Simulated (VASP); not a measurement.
# SbC2 (P6_3/mmc) in VASP: further runs

Runs on SbC2. Level: PBE. Tasks: single point, relaxation of cell and atoms.

Program: VASP 6.6.1. These are calculated values, not measurements. Logs are shortened: lines on timing, memory, paths and dates and some standing lists are left out, and cuts for length are marked.

### 1 The cell of the first run

Symmetry: P6_3/mmc, No. 194, hexagonal system. Conventional cell: a = 3.232 Å, b = 3.232 Å, c = 8.226 Å, α = 90.00°, β = 90.00°, γ = 120.00°. Sb (site symmetry -3m) has 6 C at 2.11 Å within 2.8 Å. C (site symmetry 3m) has 3 Sb at 2.11 Å and 4 C at 2.14 to 2.72 Å within 2.8 Å.

The cell was generated, and may not be a known phase.

### 2 Single point, PBE

Contents of INCAR:

```
  PREC = Accurate
  ENCUT = 520
  EDIFF = 1E-7
  ISMEAR = 0
  SIGMA = 0.1
  LREAL = False
  LASPH = True
  NELM = 100
  ALGO = Normal
  ISIF = 2
  LWAVE = False
  LCHARG = False
  GGA = PE
  NBANDS = 22
```

Contents of KPOINTS:

```
Automatic mesh
0
Gamma
  6 6 2
```

Contents of POSCAR:

```
SbC2
1.0
    3.2316632100      0.0000000000      0.0000000000
   -1.6158316000      2.7987024400      0.0000000000
    0.0000000000      0.0000000000      8.2257886500
Sb C
2 4
Direct
    0.0000000000      0.0000000000      0.5000000000
    0.0000000000      0.0000000000      0.0000000000
    0.6666666700      0.3333333300      0.3797952800
    0.3333333300      0.6666666700      0.6202047200
    0.3333333300      0.6666666700      0.8797952800
    0.6666666700      0.3333333300      0.1202047200
```

Potentials or basis: VASP PAW PBE potentials, release 64 (Sb, C).

Started as:

```sh
$ cat potpaw_PBE.64/Sb/POTCAR potpaw_PBE.64/C/POTCAR > POTCAR
$ mpirun -np 1 vasp_std > vasp.out
```

OUTCAR:

```text
PREC = Accurate
   ENCUT = 520
   EDIFF = 1E-7
   ISMEAR = 0
   LREAL = False
   LASPH = True
   NELM = 100
   ISIF = 2
   GGA = PE

 ion  position               nearest neighbor table
   1  0.000  0.000  0.500-   3 2.11   4 2.11   3 2.11   4 2.11   3 2.11   4 2.11
   2  0.000  0.000  0.000-   5 2.11   6 2.11   6 2.11   5 2.11   6 2.11   5 2.11
   3  0.667  0.333  0.380-   1 2.11   1 2.11   1 2.11
   4  0.333  0.667  0.620-   1 2.11   1 2.11   1 2.11
   5  0.333  0.667  0.880-   2 2.11   2 2.11   2 2.11
   6  0.667  0.333  0.120-   2 2.11   2 2.11   2 2.11

  LATTYP: Found a hexagonal cell.
 ALAT       =     3.2316632100
 C/A-ratio  =     2.5453731145

  Lattice vectors:

 A1 = (   3.2316632100,   0.0000000000,   0.0000000000)
 A2 = (  -1.6158316000,   2.7987024400,   0.0000000000)
 A3 = (   0.0000000000,   0.0000000000,   8.2257886500)

Analysis of symmetry for initial positions (statically):
=====================================================================
 Subroutine PRICEL returns:
 Original cell was already a primitive cell.

 Routine SETGRP: Setting up the symmetry group for a
 hexagonal supercell.

 Subroutine GETGRP returns: Found 24 space group operations
 (whereof 12 operations were pure point group operations)
 out of a pool of 24 trial point group operations.

The static configuration has the point symmetry D_3d.
 The point group associated with its full space group is D_6h.

Analysis of symmetry for dynamics (positions and initial velocities):
=====================================================================
 Subroutine PRICEL returns:
 Original cell was already a primitive cell.

 Routine SETGRP: Setting up the symmetry group for a
 hexagonal supercell.

 Subroutine GETGRP returns: Found 24 space group operations
 (whereof 12 operations were pure point group operations)
 out of a pool of 24 trial point group operations.

The dynamic configuration has the point symmetry D_3d.
 The point group associated with its full space group is D_6h.

 Subroutine INISYM returns: Found 24 space group operations
 (whereof 12 operations are pure point group operations),
 and found     1 'primitive' translations

----------------------------------------------------------------------------------------

                                     Primitive cell

  volume of cell :      74.3978

  direct lattice vectors                    reciprocal lattice vectors
     3.231663210  0.000000000  0.000000000     0.309438186  0.178654219  0.000000000
    -1.615831600  2.798702440  0.000000000     0.000000000  0.357308439  0.000000000
     0.000000000  0.000000000  8.225788650     0.000000000  0.000000000  0.121568891

  length of vectors
     3.231663210  3.231663211  8.225788650     0.357308439  0.357308439  0.121568891

  position of ions in fractional coordinates (direct lattice)
     0.000000000  0.000000000  0.500000000
     0.000000000  0.000000000  0.000000000
     0.666666670  0.333333330  0.379795280
     0.333333330  0.666666670  0.620204720
     0.333333330  0.666666670  0.879795280
     0.666666670  0.333333330  0.120204720

  ion indices of the primitive-cell ions
   primitive index   ion index
                 1           1
                 2           2
                 3           3
                 4           4
                 5           5
                 6           6

----------------------------------------------------------------------------------------

 KPOINTS: Automatic mesh

Automatic generation of k-mesh.
 Grid dimensions read from file:
 generate k-points for:    6    6    2

 Generating k-lattice:

  Cartesian coordinates                     Fractional coordinates (reciprocal lattice)
     0.051573031  0.029775703  0.000000000     0.166666667 -0.000000000  0.000000000
     0.000000000  0.059551406  0.000000000     0.000000000  0.166666667  0.000000000
     0.000000000  0.000000000  0.060784445     0.000000000  0.000000000  0.500000000

  Length of vectors
     0.059551407  0.059551406  0.060784445

  Shift w.r.t. Gamma in fractional coordinates (k-lattice)
     0.000000000  0.000000000  0.000000000

 Subroutine IBZKPT returns following result:
 ===========================================

 Found     14 irreducible k-points:

 Following reciprocal coordinates:
            Coordinates               Weight
  0.000000  0.000000  0.000000      1.000000
  0.166667  0.000000  0.000000      6.000000
  0.333333 -0.000000  0.000000      6.000000
  0.500000 -0.000000  0.000000      3.000000
  0.166667  0.166667  0.000000      6.000000
  0.333333  0.166667  0.000000     12.000000
  0.333333  0.333333  0.000000      2.000000
  0.000000  0.000000  0.500000      1.000000
  0.166667  0.000000  0.500000      6.000000
  0.333333 -0.000000  0.500000      6.000000
  0.500000 -0.000000  0.500000      3.000000
  0.166667  0.166667  0.500000      6.000000
  0.333333  0.166667  0.500000     12.000000
  0.333333  0.333333  0.500000      2.000000
   k-points           NKPTS =     14   k-points in BZ     NKDIM =     14   number of bands    NBANDS=     22
   number of dos      NEDOS =    301   number of ions     NIONS =      6
   total plane-waves  NPLWV =  36864
   dimension x,y,z NGX =    24 NGY =   24 NGZ =   64
   dimension x,y,z NGXF=    48 NGYF=   48 NGZF=  128
   ions per type =               2   4
   NGX,Y,Z   is equivalent  to a cutoff of  12.35, 12.35, 12.93 a.u.
   NGXF,Y,Z  is equivalent  to a cutoff of  24.69, 24.69, 25.87 a.u.
 SYSTEM =  unknown system
   PREC   = accura    normal or accurate (medium, high low for compatibility)
   ISTART =      0    job   : 0-new  1-cont  2-samecut
   ICHARG =      2    charge: 1-file 2-atom 10-const
   ISPIN  =      1    spin polarized calculation?
   LNONCOLLINEAR =      F non collinear calculations
   LSORBIT =      F    spin-orbit coupling
   LASPH  =      T    aspherical Exc in radial PAW
   ENCUT  =  520.0 eV  38.22 Ry    6.18 a.u.   6.01  6.01 15.29*2*pi/ulx,y,z
   NELM   =    100;   NELMIN=  2; NELMDL= -5     # of ELM steps
   EDIFF  = 0.1E-06   stopping-criterion for ELM
   LREAL  =      F    real-space projection
   EDIFFG = 0.1E-05   stopping-criterion for IOM
   NSW    =      0    number of steps for IOM
   IBRION =     -1    ionic relax: 0-MD 1-quasi-New 2-CG
   NFREE  =      0    steps in history (QN), initial steepest desc. (CG)
   ISIF   =      2    stress and relaxation
   ISYM   =      2    0-nonsym 1-usesym 2-fastsym
   POTIM  = 0.5000    time-step for ionic-motion
   TEBEG  =    0.0;   TEEND  =   0.0 temperature during run
   PSTRESS=    0.0 pullay stress
   NELECT =      26.0000    total number of electrons
   NUPDOWN=      -1.0000    fix difference up-down
   EMIN   =  10.00;   EMAX   =-10.00  energy-range for DOS
   EFERMI =   0.00;   METHOD = LEGACY
   ISMEAR =     0;   SIGMA  =   0.10  broadening in eV -4-tet -1-fermi 0-gaus
   EFERMI_NEDOS =   21; number of points for ismear=-14 and -15
   IALGO  =     38    algorithm
   IMIX   =      4    mixing-type and parameters
     AMIX     =   0.40;   BMIX     =  1.00
     AMIX_MAG =   1.60;   BMIX_MAG =  1.00
  volume/ion in A,a.u.               =      12.40        83.68
  Fermi-wavevector in a.u.,A,eV,Ry     =   1.153132  2.179104 18.091860  1.329714
  Thomas-Fermi vector in A             =   2.289779
   LORBIT       =      0    0 simple, 1 ext, 2 COOP (PROOUT), +10 PAW based schemes
   GGA     = PE    functional components
   LHFCALC =     F    Hartree Fock is set to
   AEXX    =    0.0000 exact exchange contribution
   IVDW    =     0    specifies the selected vdW correction
   LEPSILON=     F    determine dielectric tensor
   LRPA    =     F    only Hartree local field effects (RPA)
 non-spin polarized calculation
 Gauss-broadening in eV      SIGMA  =   0.10
  energy-cutoff  :      520.00
  volume of cell :       74.40
 maximum number of plane-waves:      2034
   NGX = 13   NGY = 13   NGZ = 31

 number of electron      25.9999998 magnetization

 Free energy of the ion-electron system (eV)
  ---------------------------------------------------
  ext. energy  EPLUGINS =         0.00000000
  ---------------------------------------------------
  free energy    TOTEN  =       -30.62070714 eV

  energy without entropy =      -30.59300100  energy(sigma->0) =      -30.60685407

 E-fermi :   8.3134     XC(G=0): -11.1309

 val. band max:        8.2778300190   @ k =   0.0000   0.0000   0.5000
 cond. band min:       8.3521669215   @ k =   0.3333   0.1667   0.5000
 fundamental gap:      0.0743369025
 Fermi energy:         8.3134498578

 k-point     1 :       0.0000    0.0000    0.0000
  band No.  band energies     occupation
      1      -8.4202      2.00000
      2      -7.8759      2.00000
      3      -3.4414      2.00000
      4      -1.0109      2.00000
      5       2.8621      2.00000
      6       7.0179      2.00000
[... 14 lines left out ...]
     21      15.1074      0.00000
     22      16.0759      0.00000

 k-point     2 :       0.1667    0.0000    0.0000
  band No.  band energies     occupation
      1      -7.9275      2.00000
      2      -7.3757      2.00000
      3      -3.0698      2.00000
      4      -0.6797      2.00000
      5       2.9247      2.00000
      6       4.2705      2.00000
[... 14 lines left out ...]
     21      16.1487      0.00000
     22      16.2378      0.00000

 k-point     3 :       0.3333   -0.0000    0.0000
  band No.  band energies     occupation
      1      -6.4652      2.00000
      2      -5.8807      2.00000
      3      -2.4247      2.00000
      4      -0.7483      2.00000
      5       0.6593      2.00000
      6       2.1366      2.00000
[... 14 lines left out ...]
     21      17.1124      0.00000
     22      18.2137      0.00000

 k-point     4 :       0.5000   -0.0000    0.0000
  band No.  band energies     occupation
      1      -4.3825      2.00000
      2      -3.9116      2.00000
      3      -3.6538      2.00000
      4      -3.2264      2.00000
      5       0.3355      2.00000
      6       1.9174      2.00000
[... 14 lines left out ...]
     21      16.5569      0.00000
     22      18.6412      0.00000

 k-point     5 :       0.1667    0.1667    0.0000
  band No.  band energies     occupation
      1      -6.9482      2.00000
      2      -6.3768      2.00000
      3      -2.4742      2.00000
      4      -0.3007      2.00000
      5       1.8126      2.00000
      6       2.6768      2.00000
[... 14 lines left out ...]
     21      16.5602      0.00000
     22      16.6596      0.00000

 k-point     6 :       0.3333    0.1667    0.0000
  band No.  band energies     occupation
      1      -5.0519      2.00000
      2      -4.4096      2.00000
      3      -2.6580      2.00000
      4      -1.6457      2.00000
      5      -0.2488      2.00000
      6       0.9754      2.00000
[... 14 lines left out ...]
     21      17.3092      0.00000
     22      17.3309      0.00000

 k-point     7 :       0.3333    0.3333    0.0000
  band No.  band energies     occupation
      1      -3.1481      2.00000
      2      -3.1481      2.00000
      3      -2.2584      2.00000
      4      -2.2584      2.00000
      5      -1.9611      2.00000
      6      -1.4607      2.00000
[... 74 lines left out ...]
      6       1.1919      2.00000
[... 14 lines left out ...]
     21      18.5559      0.00000
     22      18.5561      0.00000

 k-point    11 :       0.5000   -0.0000    0.5000
  band No.  band energies     occupation
      1      -4.1611      2.00000
      2      -4.1611      2.00000
      3      -3.4705      2.00000
      4      -3.4705      2.00000
      5       1.2352      2.00000
      6       1.2352      2.00000
[... 14 lines left out ...]
     21      18.4211      0.00000
     22      18.4211      0.00000

 k-point    12 :       0.1667    0.1667    0.5000
  band No.  band energies     occupation
      1      -6.6959      2.00000
      2      -6.6959      2.00000
      3      -1.5294      2.00000
      4      -1.5294      2.00000
      5       2.2802      2.00000
      6       2.2802      2.00000
[... 14 lines left out ...]
     21      17.2561      0.00000
     22      17.2561      0.00000

 k-point    13 :       0.3333    0.1667    0.5000
  band No.  band energies     occupation
      1      -4.7833      2.00000
      2      -4.7833      2.00000
      3      -2.1440      2.00000
      4      -2.1440      2.00000
      5       0.3276      2.00000
      6       0.3276      2.00000
[... 14 lines left out ...]
     21      17.9881      0.00000
     22      17.9881      0.00000

 k-point    14 :       0.3333    0.3333    0.5000
  band No.  band energies     occupation
      1      -3.1176      2.00000
      2      -3.1176      2.00000
      3      -2.3138      2.00000
      4      -2.3138      2.00000
      5      -1.7330      2.00000
      6      -1.7330      2.00000
[... 14 lines left out ...]
     21      17.7669      0.00000
     22      17.7669      0.00000

------------------------ aborting loop because EDIFF is reached ----------------------------------------

  FORCE on cell =-STRESS in cart. coord.  units (eV):
  Direction    XX          YY          ZZ          XY          YZ          ZX
  --------------------------------------------------------------------------------------
  -------------------------------------------------------------------------------------
  Total       20.1492668     20.1492669     -1.5420869      0.0000000      0.0000000      0.0000000
  in kB      433.9197956    433.9197967    -33.2092491      0.0000008      0.0000000      0.0000000
  external PRESSURE =     278.2101144 kB  Pullay stress =       0.0000000 kB

 VOLUME and BASIS-vectors are now :
 -----------------------------------------------------------------------------
  energy-cutoff  :      520.00
  volume of cell :       74.40
      direct lattice vectors                 reciprocal lattice vectors
     3.231663210  0.000000000  0.000000000     0.309438186  0.178654219  0.000000000
    -1.615831600  2.798702440  0.000000000     0.000000000  0.357308439  0.000000000
     0.000000000  0.000000000  8.225788650     0.000000000  0.000000000  0.121568891

 POSITION                                       TOTAL-FORCE (eV/Angst)
 -----------------------------------------------------------------------------------
      0.00000      0.00000      4.11289         0.000000      0.000000      0.000000
      0.00000      0.00000      0.00000         0.000000      0.000000      0.000000
      1.61583      0.93290      3.12412         0.000000     -0.000000     -5.830427
     -0.00000      1.86580      5.10167        -0.000000      0.000000      5.830427
     -0.00000      1.86580      7.23701        -0.000000     -0.000000     -5.830427
      1.61583      0.93290      0.98878        -0.000000      0.000000      5.830427
 -----------------------------------------------------------------------------------
    total drift:                               -0.000000     -0.000000     -0.000000

  FREE ENERGIE OF THE ION-ELECTRON SYSTEM (eV)
  ---------------------------------------------------
  free  energy   TOTEN  =       -30.6207071449 eV

  energy  without entropy=      -30.5930009966  energy(sigma->0) =      -30.60685407
```

It took 10 s on 1 thread of Intel Xeon 6975P-C (Granite Rapids), shared host; peak memory 0.18 GiB.

What came out:

| Item | Value |
| --- | --- |
| Free energy | -30.6207 eV |
| Pressure | 27.8 GPa |
| Largest force | 5.830 eV/Å |
| Band gap on the k mesh | zero (bands 13 and 14 overlap by 1.60 eV) |

Forces in eV/Å, atoms in the order of the input:
```
Sb   0.000  0.000  0.000
Sb   0.000  0.000  0.000
C    0.000  0.000 -5.830
C    0.000  0.000  5.830
C    0.000  0.000 -5.830
C    0.000  0.000  5.830
```

Levels at points of the mesh, in eV from the Fermi level:
| k point | band 11 | band 12 | band 13 | band 14 | band 15 | band 16 |
| --- | --- | --- | --- | --- | --- | --- |
| (0.00, 0.00, 0.00) | -0.52 | -0.52 | 0.22 | 0.22 | 1.67 | 2.22 |
| (0.50, 0.00, 0.00) | -3.06 | -1.34 | -0.09 | 1.35 | 2.55 | 2.67 |
| (0.00, 0.00, 0.50) | -0.04 | -0.04 | -0.04 | -0.04 | 1.91 | 1.91 |
| (0.50, 0.00, 0.50) | -1.73 | -1.73 | 0.63 | 0.63 | 2.37 | 2.37 |

Caveat: the k points lie up to 0.38 Å⁻¹ apart, too coarse for converged energies and pressures of a metal; spin-orbit coupling is left out, which moves the levels of the heavy elements; forces of over 1 eV/Å act on the atoms, so gaps and moduli don't describe the material at rest.

### 3 Single point, PBE

This run uses another cell than the first one, of 13.59 Å³/atom.

Contents of INCAR:

```
SYSTEM = SbC2
PREC = Accurate
ENCUT = 520
EDIFF = 1E-6
ISMEAR = 0
SIGMA = 0.1
LREAL = .FALSE.
LASPH = .TRUE.
NELM = 60
ALGO = Normal
ISIF = 2
LWAVE = .FALSE.
LCHARG = .FALSE.
GGA = PE
NBANDS = 22
```

Contents of KPOINTS:

```
regular mesh
0
G
  6 6 2
  0 0 0
```

Contents of POSCAR:

```
SbC2
1.0
    3.4493420558     -0.0000000031      0.0000000000
   -1.7246710253      2.9872178482      0.0000000000
    0.0000000000      0.0000000000      7.9149320449
Sb C
2 4
Direct
    0.0000000000      0.0000000000      0.5000000000
    0.0000000000      0.0000000000      0.0000000000
    0.6666666667      0.3333333333      0.3353530478
    0.3333333333      0.6666666667      0.6646469522
    0.3333333333      0.6666666667      0.8353530478
    0.6666666667      0.3333333333      0.1646469522
```

Potentials or basis: VASP PAW PBE potentials, release 64 (Sb, C).

Started as:

```sh
$ cat potpaw_PBE.64/Sb/POTCAR potpaw_PBE.64/C/POTCAR > POTCAR
$ mpirun -np 1 vasp_std > vasp.out
```

It took 12 s on 1 thread of Intel Xeon 6975P-C (Granite Rapids), shared host; peak memory 0.2 GiB.

The run converged. Its results:

```yaml
Free_energy: -37.6444 eV
Pressure: 0.0 GPa
Largest_force: 0.079 eV/Å
Band_gap_on_the_k_mesh: zero (bands 13 and 14 overlap by 2.46 eV)
```

Forces on the atoms (eV/Å):
```
Sb   0.000  0.000  0.000
Sb   0.000  0.000  0.000
C    0.000  0.000  0.079
C    0.000  0.000 -0.079
C    0.000  0.000  0.079
C    0.000  0.000 -0.079
```

Stress tensor (GPa, compression positive):
```
-0.17  0.00  0.00
 0.00 -0.17  0.00
 0.00  0.00  0.48
```

Levels at points of the mesh, in eV from the Fermi level:
| k point | band 8 | band 9 | band 10 | band 11 | band 12 | band 13 | band 14 | band 15 | band 16 | band 17 |
| --- | --- | --- | --- | --- | --- | --- | --- | --- | --- | --- |
| (0.00, 0.00, 0.00) | -3.31 | -3.00 | -3.00 | 0.69 | 0.74 | 0.74 | 1.55 | 1.59 | 2.04 | 2.04 |
| (0.50, 0.00, 0.00) | -5.35 | -4.93 | -3.65 | -3.25 | -2.77 | -1.95 | -0.79 | 2.67 | 3.16 | 3.73 |
| (0.00, 0.00, 0.50) | -3.16 | -3.16 | -3.16 | 1.23 | 1.23 | 1.23 | 1.23 | 1.34 | 1.34 | 2.36 |
| (0.50, 0.00, 0.50) | -5.96 | -4.39 | -4.39 | -3.25 | -3.25 | 0.13 | 0.13 | 1.14 | 1.14 | 3.67 |

Caveat: the k points lie up to 0.40 Å⁻¹ apart, too coarse for converged energies and pressures of a metal; spin-orbit coupling is left out, which moves the levels of the heavy elements.

(Continued in part 2 of 2.)

The gap in the log of VASP goes by the Fermi energy; the results here count the filled bands.